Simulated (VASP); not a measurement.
# Fe (Im-3m) in VASP: single point with PBE

Aim: the single point of Fe with PBE.

All numbers are computed with VASP 6.6.1; they aren't measurements. Logs are shortened: lines on timing, memory, paths and dates and some standing lists are left out, and cuts for length are marked.

### Step 1. The cell of the first run

It takes space group Im-3m (No. 229, cubic). Conventional cell: a = 2.769 Å, b = 2.769 Å, c = 2.769 Å, α = 90.00°, β = 90.00°, γ = 90.00°. Fe (site symmetry m-3m) has 14 Fe at 2.40 to 2.77 Å within 3.2 Å.

### Step 2. Single point, PBE, collinear spin, ferromagnetic start

INCAR

```
SYSTEM = Fe
  PREC = Accurate
  ENCUT = 600
  EDIFF = 1E-6
  ISMEAR = -1
  SIGMA = 0.1
  LREAL = .FALSE.
  LASPH = .TRUE.
  NELM = 200
  ALGO = Normal
  ISIF = 2
  LWAVE = .FALSE.
  LCHARG = .TRUE.
  ISPIN = 2
  MAGMOM = 2.24
  LORBIT = 11
  LMAXMIX = 4
  GGA = PE
  LELF = .TRUE.
  LVHAR = .TRUE.
  NBANDS = 14
  GGA_COMPAT = .FALSE.
```

KPOINTS

```
regular mesh
0
G
  8 8 8
  0 0 0
```

POSCAR

```
Fe
1.0
   -1.3845000000      1.3845000000      1.3845000000
    1.3845000000     -1.3845000000      1.3845000000
    1.3845000000      1.3845000000     -1.3845000000
Fe
1
Direct
    0.0000000000      0.0000000000      0.0000000000
```

Potentials or basis: VASP PAW PBE potentials, release 64 (Fe).

Run with:

```sh
$ cat potpaw_PBE.64/Fe/POTCAR > POTCAR
$ mpirun -np 1 vasp_std > vasp.out
```

OUTCAR:

```text
SYSTEM = Fe
   PREC = Accurate
   ENCUT = 600
   EDIFF = 1E-6
   ISMEAR = -1
   LREAL = .FALSE.
   LASPH = .TRUE.
   NELM = 200
   ISIF = 2
   ISPIN = 2
   LORBIT = 11
   GGA = PE

 ion  position               nearest neighbor table
   1  0.000  0.000  0.000-

  LATTYP: Found a body centered cubic cell.
 ALAT       =     2.7690000000

  Lattice vectors:

 A1 = (  -1.3845000000,   1.3845000000,   1.3845000000)
 A2 = (   1.3845000000,  -1.3845000000,   1.3845000000)
 A3 = (   1.3845000000,   1.3845000000,  -1.3845000000)

Analysis of symmetry for initial positions (statically):
=====================================================================
 Subroutine PRICEL returns:
 Original cell was already a primitive cell.

 Routine SETGRP: Setting up the symmetry group for a
 body centered cubic supercell.

 Subroutine GETGRP returns: Found 48 space group operations
 (whereof 48 operations were pure point group operations)
 out of a pool of 48 trial point group operations.

The static configuration has the point symmetry O_h .

Analysis of symmetry for dynamics (positions and initial velocities):
=====================================================================
 Subroutine PRICEL returns:
 Original cell was already a primitive cell.

 Routine SETGRP: Setting up the symmetry group for a
 body centered cubic supercell.

 Subroutine GETGRP returns: Found 48 space group operations
 (whereof 48 operations were pure point group operations)
 out of a pool of 48 trial point group operations.

The dynamic configuration has the point symmetry O_h .

Analysis of structural, dynamic, and magnetic symmetry:
=====================================================================
 Subroutine PRICEL returns:
 Original cell was already a primitive cell.

 Routine SETGRP: Setting up the symmetry group for a
 body centered cubic supercell.

 Subroutine GETGRP returns: Found 48 space group operations
 (whereof 48 operations were pure point group operations)
 out of a pool of 48 trial point group operations.

The overall configuration has the point symmetry O_h .

 Subroutine INISYM returns: Found 48 space group operations
 (whereof 48 operations are pure point group operations),
 and found     1 'primitive' translations

----------------------------------------------------------------------------------------

                                     Primitive cell

  volume of cell :      10.6155

  direct lattice vectors                    reciprocal lattice vectors
    -1.384500000  1.384500000  1.384500000     0.000000000  0.361141206  0.361141206
     1.384500000 -1.384500000  1.384500000     0.361141206  0.000000000  0.361141206
     1.384500000  1.384500000 -1.384500000     0.361141206  0.361141206  0.000000000

  length of vectors
     2.398024343  2.398024343  2.398024343     0.510730792  0.510730792  0.510730792

  position of ions in fractional coordinates (direct lattice)
     0.000000000  0.000000000  0.000000000

  ion indices of the primitive-cell ions
   primitive index   ion index
                 1           1

----------------------------------------------------------------------------------------

 KPOINTS: regular mesh

Automatic generation of k-mesh.
 Grid dimensions read from file:
 generate k-points for:    8    8    8

 Generating k-lattice:

  Cartesian coordinates                     Fractional coordinates (reciprocal lattice)
     0.000000000  0.045142651  0.045142651     0.125000000  0.000000000  0.000000000
     0.045142651  0.000000000  0.045142651     0.000000000  0.125000000  0.000000000
     0.045142651  0.045142651  0.000000000     0.000000000  0.000000000  0.125000000

  Length of vectors
     0.063841349  0.063841349  0.063841349

  Shift w.r.t. Gamma in fractional coordinates (k-lattice)
     0.000000000  0.000000000  0.000000000

 Subroutine IBZKPT returns following result:
 ===========================================

 Found     29 irreducible k-points:

 Following reciprocal coordinates:
            Coordinates               Weight
  0.000000  0.000000  0.000000      1.000000
  0.125000  0.000000  0.000000     12.000000
  0.250000  0.000000  0.000000     12.000000
  0.375000  0.000000  0.000000     12.000000
  0.500000  0.000000  0.000000      6.000000
  0.125000  0.125000  0.000000     24.000000
[... 16 lines left out ...]
 -0.250000  0.250000  0.250000      6.000000
 -0.375000  0.375000  0.250000     24.000000
 [... further k-points ...]
   k-points           NKPTS =     29   k-points in BZ     NKDIM =     29   number of bands    NBANDS=     14
   number of dos      NEDOS =    301   number of ions     NIONS =      1
   total plane-waves  NPLWV =   8000
   dimension x,y,z NGX =    20 NGY =   20 NGZ =   20
   dimension x,y,z NGXF=    40 NGYF=   40 NGZF=   40
   ions per type =               1
   NGX,Y,Z   is equivalent  to a cutoff of  13.87, 13.87, 13.87 a.u.
   NGXF,Y,Z  is equivalent  to a cutoff of  27.73, 27.73, 27.73 a.u.
 SYSTEM =  Fe
   PREC   = accura    normal or accurate (medium, high low for compatibility)
   ISTART =      0    job   : 0-new  1-cont  2-samecut
   ICHARG =      2    charge: 1-file 2-atom 10-const
   ISPIN  =      2    spin polarized calculation?
   LNONCOLLINEAR =      F non collinear calculations
   LSORBIT =      F    spin-orbit coupling
   LASPH  =      T    aspherical Exc in radial PAW
   ENCUT  =  600.0 eV  44.10 Ry    6.64 a.u.   4.79  4.79  4.79*2*pi/ulx,y,z
   NELM   =    200;   NELMIN=  2; NELMDL= -5     # of ELM steps
   EDIFF  = 0.1E-05   stopping-criterion for ELM
   LREAL  =      F    real-space projection
   EDIFFG = 0.1E-04   stopping-criterion for IOM
   NSW    =      0    number of steps for IOM
   IBRION =     -1    ionic relax: 0-MD 1-quasi-New 2-CG
   NFREE  =      0    steps in history (QN), initial steepest desc. (CG)
   ISIF   =      2    stress and relaxation
   ISYM   =      2    0-nonsym 1-usesym 2-fastsym
   POTIM  = 0.5000    time-step for ionic-motion
   TEBEG  =    0.0;   TEEND  =   0.0 temperature during run
   PSTRESS=    0.0 pullay stress
   NELECT =       8.0000    total number of electrons
   NUPDOWN=      -1.0000    fix difference up-down
   EMIN   =  10.00;   EMAX   =-10.00  energy-range for DOS
   EFERMI =   0.00;   METHOD = LEGACY
   ISMEAR =    -1;   SIGMA  =   0.10  broadening in eV -4-tet -1-fermi 0-gaus
   EFERMI_NEDOS =   21; number of points for ismear=-14 and -15
   IALGO  =     38    algorithm
   IMIX   =      4    mixing-type and parameters
     AMIX     =   0.40;   BMIX     =  1.00
     AMIX_MAG =   1.60;   BMIX_MAG =  1.00
  volume/ion in A,a.u.               =      10.62        71.64
  Fermi-wavevector in a.u.,A,eV,Ry     =   1.489791  2.815296 30.197801  2.219476
  Thomas-Fermi vector in A             =   2.602654
   LORBIT       =     11    0 simple, 1 ext, 2 COOP (PROOUT), +10 PAW based schemes
   GGA     = PE    functional components
   LHFCALC =     F    Hartree Fock is set to
   AEXX    =    0.0000 exact exchange contribution
   IVDW    =     0    specifies the selected vdW correction
   LEPSILON=     F    determine dielectric tensor
   LRPA    =     F    only Hartree local field effects (RPA)
 spin polarized calculation
  energy-cutoff  :      600.00
  volume of cell :       10.62
 maximum number of plane-waves:       370
   NGX =  9   NGY =  9   NGZ =  9

 number of electron       7.9999996 magnetization       2.0053789

 Free energy of the ion-electron system (eV)
  ---------------------------------------------------
  ext. energy  EPLUGINS =         0.00000000
  ---------------------------------------------------
  free energy    TOTEN  =        -8.21895587 eV

  energy without entropy =       -8.18773397  energy(sigma->0) =       -8.20334492

 E-fermi :   6.6089     XC(G=0): -13.5079

 val. band max:        6.5763892022   @ k =  -0.3750   0.3750   0.1250
 cond. band min:       6.6394862875   @ k =   0.3750   0.0000   0.0000
 fundamental gap:      0.0630970853
 Fermi energy:         6.6089372844

 spin component 1

 k-point     1 :       0.0000    0.0000    0.0000
  band No.  band energies     occupation
      1      -2.2811      1.00000
      2       4.1675      1.00000
      3       4.1675      1.00000
      4       4.1675      1.00000
      5       5.4924      0.99999
      6       5.4924      0.99999
      7      32.2406      0.00000
      8      32.2406      0.00000
      9      32.2406      0.00000
     10      37.7723      0.00000
     11      37.7723      0.00000
     12      40.5218      0.00000
     13      40.5219      0.00000
     14      40.5219      0.00000

 k-point     2 :       0.1250    0.0000    0.0000
  band No.  band energies     occupation
      1      -1.6122      1.00000
      2       3.9783      1.00000
      3       4.1306      1.00000
      4       4.5439      1.00000
      5       5.3379      1.00000
      6       5.5099      0.99998
      7      28.9222      0.00000
      8      31.2056      0.00000
      9      31.9562      0.00000
     10      36.2125      0.00000
     11      36.8814      0.00000
     12      37.0344      0.00000
     13      40.0144      0.00000
     14      42.1351      0.00000
[... 343 lines left out ...]
      1       1.6378      1.00000
      2       3.3537      1.00000
      3       4.6520      1.00000
      4       4.6520      1.00000
      5       5.4762      0.99999
      6       6.9341      0.03726
      7      24.5793      0.00000
      8      24.5793      0.00000
      9      24.7622      0.00000
     10      27.4559      0.00000
     11      41.9340      0.00000
     12      41.9340      0.00000
     13      42.2343      0.00000
     14      44.2655      0.00000

 k-point    24 :      -0.3750    0.3750    0.2500
  band No.  band energies     occupation
      1       2.1296      1.00000
      2       2.6464      1.00000
      3       4.6666      1.00000
      4       5.1385      1.00000
      5       6.4350      0.85066
      6       9.1533      0.00000
      7      19.0648      0.00000
      8      22.1249      0.00000
      9      24.7516      0.00000
     10      28.4292      0.00000
     11      38.7764      0.00000
     12      40.5462      0.00000
     13      43.7378      0.00000
     14      48.4803      0.00000

 [... further k-points ...]

 spin component 2

 k-point     1 :       0.0000    0.0000    0.0000
  band No.  band energies     occupation
      1      -2.1210      1.00000
      2       5.8697      0.99938
      3       5.8698      0.99938
      4       5.8698      0.99938
      5       8.1176      0.00000
      6       8.1178      0.00000
      7      32.0117      0.00000
      8      32.0117      0.00000
      9      32.0117      0.00000
     10      38.0075      0.00000
     11      38.0075      0.00000
     12      41.1059      0.00000
     13      41.1059      0.00000
     14      41.1059      0.00000

 k-point     2 :       0.1250    0.0000    0.0000
  band No.  band energies     occupation
      1      -1.4464      1.00000
      2       5.6482      0.99993
      3       5.8132      0.99965
      4       6.2747      0.96587
      5       7.9032      0.00000
      6       8.1369      0.00000
      7      29.1087      0.00000
      8      31.1585      0.00000
      9      31.9006      0.00000
     10      36.9832      0.00000
     11      37.1555      0.00000
     12      37.7216      0.00000
     13      40.2264      0.00000
     14      42.5801      0.00000
[... 343 lines left out ...]
      1       2.2211      1.00000
      2       5.4527      0.99999
      3       6.2940      0.95889
      4       6.2941      0.95883
      5       7.2971      0.00103
      6       9.1693      0.00000
      7      25.1407      0.00000
      8      25.1407      0.00000
      9      25.3978      0.00000
     10      27.8863      0.00000
     11      42.2672      0.00000
     12      42.2672      0.00000
     13      42.6645      0.00000
     14      44.9287      0.00000

 k-point    24 :      -0.3750    0.3750    0.2500
  band No.  band energies     occupation
      1       3.3437      1.00000
      2       4.4795      1.00000
      3       6.3128      0.95079
      4       6.9207      0.04240
      5       8.3390      0.00000
      6      10.6235      0.00000
      7      19.8258      0.00000
      8      22.6532      0.00000
      9      25.3954      0.00000
     10      28.8853      0.00000
     11      39.5025      0.00000
     12      40.9341      0.00000
     13      44.2000      0.00000
     14      48.8878      0.00000

 [... further k-points ...]
[... 5 lines left out ...]
  --------------------------------------------------------------------------------------
  -------------------------------------------------------------------------------------
  Total        0.9216371      0.9216371      0.9216371      0.0000000     -0.0000000      0.0000000
  in kB      139.1014482    139.1014482    139.1014482      0.0000000     -0.0000000      0.0000000
  external PRESSURE =     139.1014482 kB  Pullay stress =       0.0000000 kB

 VOLUME and BASIS-vectors are now :
 -----------------------------------------------------------------------------
  energy-cutoff  :      600.00
  volume of cell :       10.62
      direct lattice vectors                 reciprocal lattice vectors
    -1.384500000  1.384500000  1.384500000     0.000000000  0.361141206  0.361141206
     1.384500000 -1.384500000  1.384500000     0.361141206  0.000000000  0.361141206
     1.384500000  1.384500000 -1.384500000     0.361141206  0.361141206  0.000000000

 POSITION                                       TOTAL-FORCE (eV/Angst)
 -----------------------------------------------------------------------------------
      0.00000      0.00000      0.00000        -0.000000      0.000000     -0.000000
 -----------------------------------------------------------------------------------
    total drift:                                0.000000     -0.000000      0.000000

  FREE ENERGIE OF THE ION-ELECTRON SYSTEM (eV)
  ---------------------------------------------------
  free  energy   TOTEN  =        -8.2189558704 eV

  energy  without entropy=       -8.1877339730  energy(sigma->0) =       -8.20334492

 total charge

# of ion       s       p       d       tot
------------------------------------------
    1        0.516   0.603   6.300   7.420

 magnetization (x)

# of ion       s       p       d       tot
------------------------------------------
    1       -0.014  -0.059   2.066   1.993
```

It took 14 s on 1 thread of Intel Xeon 8481C, shared host; peak memory 0.13 GiB.

What came out:

```yaml
Free_energy: -8.2190 eV
Pressure: 13.9 GPa
Band_gap_on_the_k_mesh: zero (filled and empty bands overlap)
Net_moment: 2.01 μB per cell
Site_moments: Fe +1.99 μB
Valence_electrons_inside_the_program's_atomic_spheres: Fe 7.42
```

Caveat: the k points lie up to 0.40 Å⁻¹ apart, too coarse for converged energies and pressures of a metal.

The gap in the log of VASP goes by the Fermi energy; the results here count the filled bands.